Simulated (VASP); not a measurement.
**Co4C: relaxation of the atoms with PBEsol**

Co4C, a slab with vacuum:

```
Co C
1.0
     2.45642    0.00000    0.00000
    -1.22821    2.12732    0.00000
     0.00000    0.00000   24.95412
Co C
4 1
Cartesian
  1.2282 0.7091 8.5000
  0.0000 1.4182 10.4847
  1.2282 0.7091 12.5164
  0.0000 1.4182 14.4373
  0.0000 1.4182 16.4573
```

- Program: VASP 6.6.1
- Task: relaxation of the atoms
- Functional: PBEsol
- Potentials or basis: VASP PAW PBE potentials, release 64 (Co, C)
- Cutoff: 520 eV
- k mesh: 12 × 12 × 1
- Occupations: gaussian, width 0.1 eV
- Spin: collinear spin, ferromagnetic start
- Starting moments: [1.94, 1.89, 1.88, 1.92, 2.0] μB
- Dipole correction: yes
- Atoms held fixed (from 0): [0, 1]
- Further INCAR settings: ALGO = Normal; EDIFF = 1e-06; IBRION = 2; EDIFFG = -0.03; NSW = 90

```
Energy gained by relaxing                             : 106.2 meV/atom
Ionic steps                                           : 19
Net moment                                            : 4.54 μB per cell
Site moments                                          : Co +1.73, +1.64, +1.58, -0.35; C -0.01 μB
Valence electrons inside the program's atomic spheres : Co 8.17, 8.36, 8.32, 8.69; C 2.14
```

Step by step:
| step | energy change (eV) | largest force on free atoms (eV/Å) | pressure (GPa) |
| --- | --- | --- | --- |
| 1 | 0.0000 | 2.2596 | -5.05 |
| 2 | -0.3989 | 1.7097 | -4.15 |
| 3 | -0.3558 | 3.5209 | 0.52 |
| 4 | -0.4731 | 1.2947 | -3.60 |
| 5 | -0.5183 | 0.5376 | -1.90 |
| 6 | -0.5218 | 0.2380 | -2.40 |
| 7 | -0.5221 | 0.1403 | -2.25 |
| 8 | -0.5233 | 0.1625 | -2.16 |
| 9 | -0.5252 | 0.2243 | -1.95 |
| 10 | -0.5260 | 0.1419 | -1.99 |
| 11 | -0.5268 | 0.1474 | -2.08 |
| 12 | -0.5274 | 0.1346 | -2.05 |
| 13 | -0.5289 | 0.0974 | -1.97 |
| 14 | -0.5306 | 0.0903 | -1.81 |
| 15 | -0.5283 | 0.1759 | -1.45 |
| 16 | -0.5309 | 0.0864 | -1.72 |
| 17 | -0.5308 | 0.1227 | -1.53 |
| 18 | -0.5310 | 0.0316 | -1.65 |
| 19 | -0.5311 | 0.0171 | -1.63 |

Final structure:
```
Co C
1.0
     2.45642    0.00000    0.00000
    -1.22821    2.12732    0.00000
     0.00000    0.00000   24.95412
Co C
4 1
Direct
  0.66667 0.33333 0.34063
  0.33333 0.66667 0.42016
  0.66667 0.33333 0.49913
  0.33333 0.66667 0.58316
  0.33333 0.66667 0.64943
```

Levels at points of the mesh, in eV from the Fermi level:
Spin up:
```
           k point  band 19  band 20  band 21  band 22  band 23  band 24  band 25  band 26
(0.00, 0.00, 0.00)    -1.44    -1.11    -1.11    -0.89    -0.89    -0.71    -0.71    -0.16
(0.50, 0.00, 0.00)    -0.58    -0.47    -0.44     0.70     1.07     1.65     2.93     3.15
```
Spin down:
```csv
k point,band 16,band 17,band 18,band 19,band 20,band 21
"(0.00, 0.00, 0.00)",-0.89,-0.89,-0.69,-0.69,-0.04,0.17
"(0.50, 0.00, 0.00)",0.08,0.19,0.54,1.01,1.27,1.35
```

It took 21 min on 2 MPI ranks on Intel(R) Xeon(R) 6975P-C (Granite Rapids) (shared host), peak memory 0.35 GiB a rank.

Caveat: the PAW data sets were made with another functional, which shifts forces and pressure a little.
